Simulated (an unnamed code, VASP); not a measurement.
Given: the input of a run of the unnamed code on GaP.

input.yaml

```yaml
crystal:
  lattice:
    - [0.0, 2.7611126653, 2.7611126653]
    - [2.7611126653, 0.0, 2.7611126653]
    - [2.7611126653, 2.7611126653, 0.0]
  atoms:
    - { symbol: Ga, position: [0.0, 0.0, 0.0] }
    - { symbol: P, position: [0.75, 0.75, 0.75] }
hamiltonian:
  xc: b3lyp
  pseudopotentials: { kind: paw }
kpoints:
  mp_grid: { grid: [4, 4, 4] }
scf:
  occupations: { method: fermi_dirac, width: 0.05 }
output:
  forces: true
  stress: true
  eigenvalues: true
```

Potentials or basis: unnamed-code PAW.

Run with:

```console
$ dft run input.yaml --threads 2 --pin off --max-ram 5632MiB --backend cpu --events-out ev --progress --plain --runs-dir out
```

Task: Set up the same calculation for VASP 6.6.1. Potentials there: VASP PAW PBE potentials, release 64 (Ga_d, P).

Result: As run (the cutoff follows the program's own potentials):

The input POSCAR:

```
GaP
1.0
    0.0000000000      2.7611126653      2.7611126653
    2.7611126653      0.0000000000      2.7611126653
    2.7611126653      2.7611126653      0.0000000000
Ga P
1 1
Direct
    0.0000000000      0.0000000000      0.0000000000
    0.7500000000      0.7500000000      0.7500000000
```

INCAR.step1

```
SYSTEM = GaP
PREC     = Accurate       ! precision mode
ENCUT    = 520            ! plane-wave cutoff, eV
EDIFF    = 1E-5           ! SCF threshold, eV
ISMEAR   = -1             ! smearing method
SIGMA    = 0.05           ! smearing width, eV
LREAL    = .False.        ! projectors in reciprocal space
LASPH    = .True.         ! aspherical terms in the spheres
NELM     = 60             ! most SCF steps
ALGO     = Normal         ! electronic algorithm
ISIF     = 2              ! what is computed and relaxed
LWAVE    = .True.         ! write WAVECAR
LCHARG   = .False.        ! write CHGCAR
GGA      = PE             ! functional
NBANDS   = 16             ! bands
```

Contents of INCAR.step2:

```
SYSTEM = GaP
PREC     = Accurate       ! precision mode
ENCUT    = 520            ! plane-wave cutoff, eV
EDIFF    = 1E-6           ! SCF threshold, eV
ISMEAR   = -1             ! smearing method
SIGMA    = 0.05           ! smearing width, eV
LREAL    = .False.        ! projectors in reciprocal space
LASPH    = .True.         ! aspherical terms in the spheres
NELM     = 60             ! most SCF steps
ALGO     = Normal         ! electronic algorithm
ISIF     = 2              ! what is computed and relaxed
LWAVE    = .False.        ! write WAVECAR
LCHARG   = .False.        ! write CHGCAR
GGA      = B3             ! functional
LHFCALC  = .True.         ! exact exchange
AEXX     = 0.2            ! exact-exchange fraction
AGGAX    = 0.72         
AGGAC    = 0.81         
ALDAC    = 0.19         
PRECFOCK = Normal       
ISTART   = 1            
NBANDS   = 16             ! bands
```

KPOINTS

```
regular mesh
0
Gamma
  4 4 4
  0 0 0
```

Potentials or basis: VASP PAW PBE potentials, release 64 (Ga_d, P).

Command:

```console
$ cat potpaw_PBE.64/Ga_d/POTCAR potpaw_PBE.64/P/POTCAR > POTCAR
$ cp INCAR.step1 INCAR
$ mpirun -np 1 vasp_std > vasp.out
$ cp INCAR.step2 INCAR
$ mpirun -np 1 vasp_std > vasp.out
```

Both were run:

|  | VASP | unnamed code | unnamed code less VASP |
| --- | --- | --- | --- |
| gap on the k mesh at the Fermi level (eV) | 2.76 | 2.70 | -0.058 |
| least direct gap on the mesh (eV) | 2.76 | 2.70 | -0.058 |
| pressure (GPa) | 0.6 | 0.7 | +0.07 |

VASP's potentials were made for PBE, not for B3LYP. With one functional, cell and mesh, what is left measures potentials, basis and numerics.

The k mesh is coarse, so the values compare programs but aren't converged.

How long it took:

- unnamed code: 6.7 s of wall time on 2 threads of an AMD EPYC 7B13 (Zen 3), started by `dft run input.yaml --threads 2 --pin off --max-ram 5632MiB --backend cpu --events-out ev --progress --plain --runs-dir out`.

Each time is that of a single run on a shared host, so it is rough. A time includes anything else that the run computed. The unnamed code was a development build. These times show the scale of the cost.
